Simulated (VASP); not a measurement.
# InSb3 in VASP: notebook

Runs on InSb3. Level: PBEsol. Tasks: single point.

Program: VASP 6.6.1. These are calculated values, not measurements. Logs are shortened: lines on timing, memory, paths and dates and some standing lists are left out, and cuts for length are marked.

## Step 1: The cell of the first run

The structure is cubic, space group Pm-3m (No. 221). Conventional cell: a = 4.806 Å, b = 4.806 Å, c = 4.806 Å, α = 90.00°, β = 90.00°, γ = 90.00°. Sb (site symmetry 4/mmm) has 8 Sb at 3.40 Å and 4 In at 3.40 Å within 4.5 Å. In (site symmetry m-3m) has 12 Sb at 3.40 Å within 4.5 Å.

## Step 2: Single point, PBEsol

INCAR

```
PREC = Accurate
ENCUT = 500
EDIFF = 1E-6
ISMEAR = 0
SIGMA = 0.02
LREAL = False
LASPH = True
NELM = 120
ALGO = Normal
ISIF = 2
LWAVE = False
LCHARG = False
GGA = PS
NBANDS = 22
GGA_COMPAT = False
```

KPOINTS

```
regular mesh
0
Gamma
  6 6 6
```

POSCAR

```
InSb3
1.0
    4.8063670000      0.0000000000      0.0000000000
    0.0000000000      4.8063670000      0.0000000000
    0.0000000000      0.0000000000      4.8063670000
Sb In
3 1
Direct
    0.5000000000      0.5000000000      0.0000000000
    0.0000000000      0.5000000000      0.5000000000
    0.5000000000      0.0000000000      0.5000000000
    0.0000000000      0.0000000000      0.0000000000
```

Potentials or basis: VASP PAW PBE potentials, release 64 (Sb, In_d).

Launch:

```bash
> cat potpaw_PBE.64/Sb/POTCAR potpaw_PBE.64/In_d/POTCAR > POTCAR
> mpirun -np 1 vasp_std > vasp.out
```

OUTCAR:

```text
PREC = Accurate
   ENCUT = 500
   EDIFF = 1E-6
   ISMEAR = 0
   LREAL = False
   LASPH = True
   NELM = 120
   ISIF = 2
   GGA = PS

 ion  position               nearest neighbor table
   1  0.500  0.500  0.000-   2 3.40   3 3.40   4 3.40   2 3.40   3 3.40   3 3.40   4 3.40   3 3.40
                             2 3.40   4 3.40   2 3.40   4 3.40
   2  0.000  0.500  0.500-   1 3.40   3 3.40   4 3.40   1 3.40   4 3.40   3 3.40   4 3.40   4 3.40
                             1 3.40   3 3.40   1 3.40   3 3.40
   3  0.500  0.000  0.500-   1 3.40   2 3.40   4 3.40   1 3.40   4 3.40   1 3.40   2 3.40   1 3.40
                             2 3.40   4 3.40   4 3.40   2 3.40
   4  0.000  0.000  0.000-   1 3.40   2 3.40   3 3.40   2 3.40   3 3.40   1 3.40   2 3.40   2 3.40
                             1 3.40   3 3.40   3 3.40   1 3.40

  LATTYP: Found a simple cubic cell.
 ALAT       =     4.8063670000

  Lattice vectors:

 A1 = (   4.8063670000,   0.0000000000,   0.0000000000)
 A2 = (   0.0000000000,   4.8063670000,   0.0000000000)
 A3 = (   0.0000000000,   0.0000000000,   4.8063670000)

Analysis of symmetry for initial positions (statically):
=====================================================================
 Subroutine PRICEL returns:
 Original cell was already a primitive cell.

 Routine SETGRP: Setting up the symmetry group for a
 simple cubic supercell.

 Subroutine GETGRP returns: Found 48 space group operations
 (whereof 48 operations were pure point group operations)
 out of a pool of 48 trial point group operations.

The static configuration has the point symmetry O_h .

Analysis of symmetry for dynamics (positions and initial velocities):
=====================================================================
 Subroutine PRICEL returns:
 Original cell was already a primitive cell.

 Routine SETGRP: Setting up the symmetry group for a
 simple cubic supercell.

 Subroutine GETGRP returns: Found 48 space group operations
 (whereof 48 operations were pure point group operations)
 out of a pool of 48 trial point group operations.

The dynamic configuration has the point symmetry O_h .

 Subroutine INISYM returns: Found 48 space group operations
 (whereof 48 operations are pure point group operations),
 and found     1 'primitive' translations

----------------------------------------------------------------------------------------

                                     Primitive cell

  volume of cell :     111.0327

  direct lattice vectors                    reciprocal lattice vectors
     4.806367000  0.000000000  0.000000000     0.208057354  0.000000000  0.000000000
     0.000000000  4.806367000  0.000000000     0.000000000  0.208057354  0.000000000
     0.000000000  0.000000000  4.806367000     0.000000000  0.000000000  0.208057354

  length of vectors
     4.806367000  4.806367000  4.806367000     0.208057354  0.208057354  0.208057354

  position of ions in fractional coordinates (direct lattice)
     0.500000000  0.500000000  0.000000000
     0.000000000  0.500000000  0.500000000
     0.500000000  0.000000000  0.500000000
     0.000000000  0.000000000  0.000000000

  ion indices of the primitive-cell ions
   primitive index   ion index
                 1           1
                 2           2
                 3           3
                 4           4

----------------------------------------------------------------------------------------

 KPOINTS: regular mesh

Automatic generation of k-mesh.
 Grid dimensions read from file:
 generate k-points for:    6    6    6

 Generating k-lattice:

  Cartesian coordinates                     Fractional coordinates (reciprocal lattice)
     0.034676226  0.000000000  0.000000000     0.166666667  0.000000000  0.000000000
     0.000000000  0.034676226  0.000000000     0.000000000  0.166666667  0.000000000
     0.000000000  0.000000000  0.034676226     0.000000000  0.000000000  0.166666667

  Length of vectors
     0.034676226  0.034676226  0.034676226

  Shift w.r.t. Gamma in fractional coordinates (k-lattice)
     0.000000000  0.000000000  0.000000000

 Subroutine IBZKPT returns following result:
 ===========================================

 Found     20 irreducible k-points:

 Following reciprocal coordinates:
            Coordinates               Weight
  0.000000  0.000000  0.000000      1.000000
  0.166667  0.000000  0.000000      6.000000
  0.333333  0.000000  0.000000      6.000000
  0.500000  0.000000  0.000000      3.000000
  0.166667  0.166667  0.000000     12.000000
  0.333333  0.166667  0.000000     24.000000
[... 12 lines left out ...]
  0.500000  0.500000  0.333333      6.000000
  0.500000  0.500000  0.500000      1.000000
   k-points           NKPTS =     20   k-points in BZ     NKDIM =     20   number of bands    NBANDS=     22
   number of dos      NEDOS =    301   number of ions     NIONS =      4
   total plane-waves  NPLWV =  46656
   dimension x,y,z NGX =    36 NGY =   36 NGZ =   36
   dimension x,y,z NGXF=    72 NGYF=   72 NGZF=   72
   ions per type =               3   1
   NGX,Y,Z   is equivalent  to a cutoff of  12.45, 12.45, 12.45 a.u.
   NGXF,Y,Z  is equivalent  to a cutoff of  24.90, 24.90, 24.90 a.u.
 SYSTEM =  unknown system
   PREC   = accura    normal or accurate (medium, high low for compatibility)
   ISTART =      0    job   : 0-new  1-cont  2-samecut
   ICHARG =      2    charge: 1-file 2-atom 10-const
   ISPIN  =      1    spin polarized calculation?
   LNONCOLLINEAR =      F non collinear calculations
   LSORBIT =      F    spin-orbit coupling
   LASPH  =      T    aspherical Exc in radial PAW
   ENCUT  =  500.0 eV  36.75 Ry    6.06 a.u.   8.76  8.76  8.76*2*pi/ulx,y,z
   NELM   =    120;   NELMIN=  2; NELMDL= -5     # of ELM steps
   EDIFF  = 0.1E-05   stopping-criterion for ELM
   LREAL  =      F    real-space projection
   EDIFFG = 0.1E-04   stopping-criterion for IOM
   NSW    =      0    number of steps for IOM
   IBRION =     -1    ionic relax: 0-MD 1-quasi-New 2-CG
   NFREE  =      0    steps in history (QN), initial steepest desc. (CG)
   ISIF   =      2    stress and relaxation
   ISYM   =      2    0-nonsym 1-usesym 2-fastsym
   POTIM  = 0.5000    time-step for ionic-motion
   TEBEG  =    0.0;   TEEND  =   0.0 temperature during run
   PSTRESS=    0.0 pullay stress
   NELECT =      28.0000    total number of electrons
   NUPDOWN=      -1.0000    fix difference up-down
   EMIN   =  10.00;   EMAX   =-10.00  energy-range for DOS
   EFERMI =   0.00;   METHOD = LEGACY
   ISMEAR =     0;   SIGMA  =   0.02  broadening in eV -4-tet -1-fermi 0-gaus
   EFERMI_NEDOS =   21; number of points for ismear=-14 and -15
   IALGO  =     38    algorithm
   IMIX   =      4    mixing-type and parameters
     AMIX     =   0.40;   BMIX     =  1.00
     AMIX_MAG =   1.60;   BMIX_MAG =  1.00
  volume/ion in A,a.u.               =      27.76       187.32
  Fermi-wavevector in a.u.,A,eV,Ry     =   1.034294  1.954532 14.555018  1.069764
  Thomas-Fermi vector in A             =   2.168582
   LORBIT       =      0    0 simple, 1 ext, 2 COOP (PROOUT), +10 PAW based schemes
   GGA     = PS    functional components
   LHFCALC =     F    Hartree Fock is set to
   AEXX    =    0.0000 exact exchange contribution
   IVDW    =     0    specifies the selected vdW correction
   LEPSILON=     F    determine dielectric tensor
   LRPA    =     F    only Hartree local field effects (RPA)
 non-spin polarized calculation
 Gauss-broadening in eV      SIGMA  =   0.02
  energy-cutoff  :      500.00
  volume of cell :      111.03
 maximum number of plane-waves:      2872
 NGX is ok and might be reduce to    36

 number of electron      28.0000010 magnetization

 Free energy of the ion-electron system (eV)
  ---------------------------------------------------
  ext. energy  EPLUGINS =         0.00000000
  ---------------------------------------------------
  free energy    TOTEN  =       -16.00796905 eV

  energy without entropy =      -16.00674851  energy(sigma->0) =      -16.00735878

 E-fermi :   7.6876     XC(G=0): -10.1782

 val. band max:        7.6859436779   @ k =   0.5000   0.3333   0.0000
 cond. band min:       7.7525563115   @ k =   0.1667   0.1667   0.1667
 fundamental gap:      0.0666126336
 Fermi energy:         7.6875592283

 k-point     1 :       0.0000    0.0000    0.0000
  band No.  band energies     occupation
      1      -6.7658      2.00000
      2      -6.7658      2.00000
      3      -6.7490      2.00000
      4      -6.7490      2.00000
      5      -6.7490      2.00000
      6      -4.4925      2.00000
[... 14 lines left out ...]
     21      12.6048      0.00000
     22      12.8654      0.00000

 k-point     2 :       0.1667    0.0000    0.0000
  band No.  band energies     occupation
      1      -6.7644      2.00000
      2      -6.7618      2.00000
      3      -6.7519      2.00000
      4      -6.7519      2.00000
      5      -6.7490      2.00000
      6      -4.3239      2.00000
[... 14 lines left out ...]
     21      13.3416      0.00000
     22      13.3553      0.00000

 k-point     3 :       0.3333    0.0000    0.0000
  band No.  band energies     occupation
      1      -6.7615      2.00000
      2      -6.7577      2.00000
      3      -6.7577      2.00000
      4      -6.7538      2.00000
      5      -6.7488      2.00000
      6      -3.8366      2.00000
[... 14 lines left out ...]
     21      12.3497      0.00000
     22      13.3831      0.00000
[... 376 lines left out ...]
 k-point    19 :       0.5000    0.5000    0.3333
  band No.  band energies     occupation
      1      -6.7834      2.00000
      2      -6.7766      2.00000
      3      -6.7766      2.00000
      4      -6.7374      2.00000
      5      -6.7330      2.00000
      6      -1.4784      2.00000
[... 14 lines left out ...]
     21      13.5449      0.00000
     22      15.8380      0.00000

 k-point    20 :       0.5000    0.5000    0.5000
  band No.  band energies     occupation
      1      -6.7823      2.00000
      2      -6.7823      2.00000
      3      -6.7823      2.00000
      4      -6.7326      2.00000
      5      -6.7326      2.00000
      6      -1.3047      2.00000
[... 14 lines left out ...]
     21      14.0389      0.00000
     22      16.0231      0.00000

------------------------ aborting loop because EDIFF is reached ----------------------------------------

  FORCE on cell =-STRESS in cart. coord.  units (eV):
  Direction    XX          YY          ZZ          XY          YZ          ZX
  --------------------------------------------------------------------------------------
  -------------------------------------------------------------------------------------
  Total       -1.8656918     -1.8656918     -1.8656918     -0.0000000      0.0000000     -0.0000000
  in kB      -26.9215272    -26.9215272    -26.9215272     -0.0000000      0.0000000     -0.0000000
  external PRESSURE =     -26.9215272 kB  Pullay stress =       0.0000000 kB

 VOLUME and BASIS-vectors are now :
 -----------------------------------------------------------------------------
  energy-cutoff  :      500.00
  volume of cell :      111.03
      direct lattice vectors                 reciprocal lattice vectors
     4.806367000  0.000000000  0.000000000     0.208057354  0.000000000  0.000000000
     0.000000000  4.806367000  0.000000000     0.000000000  0.208057354  0.000000000
     0.000000000  0.000000000  4.806367000     0.000000000  0.000000000  0.208057354

 POSITION                                       TOTAL-FORCE (eV/Angst)
 -----------------------------------------------------------------------------------
      2.40318      2.40318      0.00000         0.000000      0.000000      0.000000
      0.00000      2.40318      2.40318         0.000000      0.000000      0.000000
      2.40318      0.00000      2.40318         0.000000      0.000000      0.000000
      0.00000      0.00000      0.00000         0.000000      0.000000      0.000000
 -----------------------------------------------------------------------------------
    total drift:                                0.000000     -0.000000     -0.000000

  FREE ENERGIE OF THE ION-ELECTRON SYSTEM (eV)
  ---------------------------------------------------
  free  energy   TOTEN  =       -16.0079690450 eV

  energy  without entropy=      -16.0067485084  energy(sigma->0) =      -16.00735878
```

Run time: 42 s. Hardware: 1 thread of Intel Xeon 8481C, shared host; peak memory 0.22 GiB.

What came out:

| Property | Result |
| --- | --- |
| Free energy | -16.0080 eV |
| Pressure | -2.7 GPa |
| Band gap on the k mesh | zero (bands 14 and 15 overlap by 4.62 eV) |

Caveat: the PAW data sets were made with another functional, which shifts forces and pressure a little; spin-orbit coupling is left out, which moves the levels of the heavy elements.

## Step 3: Single point, PBEsol

INCAR

```
SYSTEM = InSb3
PREC     = Accurate       ! precision mode
ENCUT    = 500            ! plane-wave cutoff, eV
EDIFF    = 1E-6           ! SCF threshold, eV
ISMEAR   = 0              ! smearing method
SIGMA    = 0.02           ! smearing width, eV
LREAL    = .False.        ! projectors in reciprocal space
LASPH    = .True.         ! aspherical terms in the spheres
NELM     = 120            ! most SCF steps
ALGO     = Normal         ! electronic algorithm
ISIF     = 2              ! what is computed and relaxed
LWAVE    = .False.        ! write WAVECAR
LCHARG   = .True.         ! write CHGCAR
GGA      = PS             ! functional
LELF     = .True.         ! ELF
LVHAR    = .True.       
NBANDS   = 22             ! bands
GGA_COMPAT= .False.
```

KPOINTS

```
Automatic mesh
0
Gamma
  6 6 6
  0 0 0
```

POSCAR, as its differences from that of step 2:

```diff
@@ -10,3 +10,3 @@
     0.0000000000      0.5000000000      0.5000000000
-    0.5000000000      0.0000000000      0.5000000000
+    0.5000000000      0.0000000000      0.5020805735
     0.0000000000      0.0000000000      0.0000000000
```

Potentials or basis: VASP PAW PBE potentials, release 64 (Sb, In_d).

Launch:

```bash
> cat potpaw_PBE.64/Sb/POTCAR potpaw_PBE.64/In_d/POTCAR > POTCAR
> mpirun -np 1 vasp_std > vasp.out
```

OUTCAR:

```text
SYSTEM = InSb3
   PREC = Accurate
   ENCUT = 500
   EDIFF = 1E-6
   ISMEAR = 0
   LREAL = .False.
   LASPH = .True.
   NELM = 120
   ISIF = 2
   GGA = PS

 ion  position               nearest neighbor table
   1  0.500  0.500  0.000-   3 3.39   3 3.39   4 3.40   2 3.40   2 3.40   4 3.40   2 3.40   4 3.40
                             2 3.40   4 3.40   3 3.41   3 3.41
   2  0.000  0.500  0.500-   1 3.40   4 3.40   1 3.40   4 3.40   4 3.40   4 3.40   1 3.40   1 3.40
                             3 3.40   3 3.40   3 3.40   3 3.40
   3  0.500  0.000  0.502-   1 3.39   4 3.39   1 3.39   4 3.39   2 3.40   2 3.40   2 3.40   2 3.40
                             1 3.41   4 3.41   4 3.41   1 3.41
   4  0.000  0.000  0.000-   3 3.39   3 3.39   1 3.40   2 3.40   1 3.40   2 3.40   2 3.40   1 3.40
[... 804 lines left out ...]
  Total       -1.8593578     -1.8655412     -1.8655013      0.0000000      0.0000000      0.0000000
  in kB      -26.8301300    -26.9193541    -26.9187784      0.0000000      0.0000000      0.0000000
  external PRESSURE =     -26.8894208 kB  Pullay stress =       0.0000000 kB

 VOLUME and BASIS-vectors are now :
 -----------------------------------------------------------------------------
  energy-cutoff  :      500.00
  volume of cell :      111.03
      direct lattice vectors                 reciprocal lattice vectors
     4.806367000  0.000000000  0.000000000     0.208057354  0.000000000  0.000000000
     0.000000000  4.806367000  0.000000000     0.000000000  0.208057354  0.000000000
     0.000000000  0.000000000  4.806367000     0.000000000  0.000000000  0.208057354

 POSITION                                       TOTAL-FORCE (eV/Angst)
 -----------------------------------------------------------------------------------
      2.40318      2.40318      0.00000         0.000000      0.000000      0.001253
      0.00000      2.40318      2.40318         0.000000      0.000000     -0.009872
      2.40318      0.00000      2.41318         0.000000      0.000000     -0.001080
      0.00000      0.00000      0.00000         0.000000      0.000000      0.009699
 -----------------------------------------------------------------------------------
    total drift:                                0.000000     -0.000000     -0.000021

  FREE ENERGIE OF THE ION-ELECTRON SYSTEM (eV)
  ---------------------------------------------------
  free  energy   TOTEN  =       -16.0079630707 eV

  energy  without entropy=      -16.0067423941  energy(sigma->0) =      -16.00735273
```

OSZICAR:

```text
N       E                     dE             d eps       ncg     rms          rms(c)
DAV:   1     0.182673660158E+03    0.18267E+03   -0.10670E+04  2816   0.114E+03
DAV:   2    -0.561568295069E+00   -0.18324E+03   -0.17678E+03  3132   0.284E+02
DAV:   3    -0.155760971003E+02   -0.15015E+02   -0.14545E+02  3560   0.843E+01
DAV:   4    -0.160378370297E+02   -0.46174E+00   -0.46039E+00  3296   0.155E+01
DAV:   5    -0.160589468139E+02   -0.21110E-01   -0.21103E-01  4176   0.339E+00    0.330E+00
DAV:   6    -0.160205146785E+02    0.38432E-01   -0.63251E-02  3414   0.326E+00    0.183E+00
DAV:   7    -0.160085606546E+02    0.11954E-01   -0.29616E-02  3764   0.173E+00    0.213E-01
DAV:   8    -0.160079706913E+02    0.58996E-03   -0.26016E-03  3382   0.627E-01    0.566E-02
DAV:   9    -0.160079636103E+02    0.70810E-05   -0.11948E-04  3436   0.857E-02    0.220E-02
DAV:  10    -0.160079630707E+02    0.53957E-06   -0.69974E-06  3728   0.168E-02
   1 F= -.16007963E+02 E0= -.16007353E+02  d E =-.122068E-02
```

stdout:

```text
POSCAR found type information on POSCAR SbIn
 POSCAR found :  2 types and       4 ions
 scaLAPACK will be used
 -----------------------------------------------------------------------------
|                                                                             |
|                                                                             |
|     You enforced a specific xc type in the INCAR file but a different       |
|     I HOPE YOU KNOW WHAT YOU ARE DOING!                                     |
|                                                                             |
 -----------------------------------------------------------------------------

 LDA part: xc-table for (Slater+PW92), standard interpolation
 POSCAR, INCAR and KPOINTS ok, starting setup
 FFT: planning ... GRIDC
 FFT: planning ... GRID_SOFT
 FFT: planning ... GRID
 WAVECAR not read
 entering main loop
```

It took 1.9 min on 1 thread of Intel Xeon 8481C, shared host; peak memory 0.29 GiB.

What came out:

| Item | Value |
| --- | --- |
| Free energy | -16.0080 eV |
| Pressure | -2.7 GPa |
| Largest force | 0.010 eV/Å |
| Band gap on the k mesh | zero (bands 14 and 15 overlap by 4.62 eV) |

Forces in eV/Å, atoms in the order of the input:
```
Sb   0.000  0.000  0.001
Sb   0.000  0.000 -0.010
Sb   0.000  0.000 -0.001
In   0.000  0.000  0.010
```

Levels at points of the mesh, in eV from the Fermi level:
```csv
k point,band 12,band 13,band 14,band 15,band 16,band 17
"(0.00, 0.00, 0.00)",-3.62,0.44,0.44,0.44,1.72,1.72
"(0.50, 0.00, 0.00)",-2.11,-2.11,-1.12,-0.85,1.98,2.16
"(0.00, 0.50, 0.00)",-2.11,-2.11,-1.12,-0.85,1.98,2.17
"(0.00, 0.00, 0.50)",-2.11,-2.11,-1.12,-0.85,1.98,2.17
"(0.50, 0.50, 0.00)",-1.65,-1.34,-1.11,-1.11,-0.48,1.01
"(0.00, 0.50, 0.50)",-1.65,-1.34,-1.11,-1.11,-0.48,1.01
"(0.50, 0.00, 0.50)",-1.65,-1.34,-1.11,-1.11,-0.48,1.01
"(0.50, 0.50, 0.50)",-4.99,-4.83,3.51,3.51,3.56,3.56
```

Caveat: the PAW data sets were made with another functional, which shifts forces and pressure a little; spin-orbit coupling is left out, which moves the levels of the heavy elements.

The gap in the log of VASP goes by the Fermi energy; the results here count the filled bands.